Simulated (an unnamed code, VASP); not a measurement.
**MoSeS in VASP and in the unnamed code**

Contents of INCAR:

```
SYSTEM = MoSeS
ALGO = Normal
DIPOL = 0.5 0.5 0.619
EDIFF = 1E-6
ENCUT = 400
GGA = PS
GGA_COMPAT = .False.
IDIPOL = 3
ISIF = 2
ISMEAR = 0
IVDW = 13
LASPH = .True.
LCHARG = .True.
LDIPOL = .True.
LELF = .True.
LREAL = .False.
LVACPOTAV = .True.
LVHAR = .True.
LWAVE = .False.
NBANDS = 20
NELM = 120
NELMDL = -8
PREC = Accurate
SIGMA = 0.04
```

Contents of KPOINTS:

```
k-points
0
Gamma
  12 12 1
  0 0 0
```

Contents of POSCAR:

```
MoSeS
1.0
    3.1552996899      0.0000000000      0.0000000000
   -1.5776498450      2.7325696880      0.0000000000
    0.0000000000      0.0000000000     24.5200000000
S Mo Se
1 1 1
Direct
    0.3333333333      0.6666666667      0.5543546285
    0.0000000000      0.0000000000      0.6170065766
    0.3333333333      0.6666666667      0.6868641734
```

Input for the unnamed code:

```yaml
crystal:
  lattice:
    - [3.1552996899, 0.0, 0.0]
    - [-1.577649845, 2.732569688, 0.0]
    - [0.0, 0.0, 24.52]
  atoms:
    - { symbol: S, position: [0.3333333333, 0.6666666667, 0.5543546285] }
    - { symbol: Mo, position: [0.0, 0.0, 0.6170065766] }
    - { symbol: Se, position: [0.3333333333, 0.6666666667, 0.6868641734] }
basis:
  ecutwfc: 420
kpoints:
  mp_grid: { grid: [12, 12, 1] }
hamiltonian:
  xc: pbesol
  dispersion: d4
  pseudopotentials: { kind: paw, paw: { folder: soft_1 } }
scf:
  occupations: { method: gaussian, width: 0.04 }
  n_extra_bands: 7
  max_iter: 160
output:
  forces: true
  eigenvalues: true
  write_density: true
  write_potential: true
  elf: true
  volumetric_format: npy
efield:
  axis: 3
  dipole_correction: true
```

Alike in both runs: task single point; functional PBEsol; dispersion D4; k mesh 12 × 12 × 1; occupations gaussian, width 0.04 eV; no spin polarisation.

|  | VASP | unnamed code |
| --- | --- | --- |
| version | VASP 6.6.1 | unnamed code |
| potentials or method | VASP PAW PBE potentials, release 64 (S, Mo_sv, Se), cutoff 400 eV | scalar-relativistic, plane waves, PAW |
| valence electrons in the cell | 26 | 36 |

|  | VASP | unnamed code | unnamed code less VASP |
| --- | --- | --- | --- |
| gap on the k mesh at the Fermi level (eV) | 1.69 | 1.68 | -0.003 |
| least direct gap on the mesh (eV) | 1.88 | 1.87 | -0.002 |
| rms of the force components (eV/Å) | 0.023 | 0.020 | -0.0033 |

VASP's potentials were made for PBE, not for PBEsol, and the unnamed code warns of the same on its side. Atom by atom the forces differ by 0.023 eV/Å (rms over components). VASP's potentials hold 26 valence electrons a cell and the unnamed code's 36, so a difference there can come from the potentials and not from the codes.

Run times:

|  | VASP | unnamed code |
| --- | --- | --- |
| wall time | not given | 4.6 s |
| run on | 1 core | 2 threads |
| processor | Intel Xeon 6975P-C (Granite Rapids) | Intel Xeon 6975P-C (Granite Rapids) |
| launch command | `mpirun -np 1 vasp_std > vasp.out` | `dft run input.yaml --threads 2 --pin off --max-ram 5120MiB --backend cpu --events-out ev --progress --plain --runs-dir out` |

Each time is that of a single run on a host shared with other jobs, which can slow it. A time includes anything else that the run computed. The unnamed code was a development build.
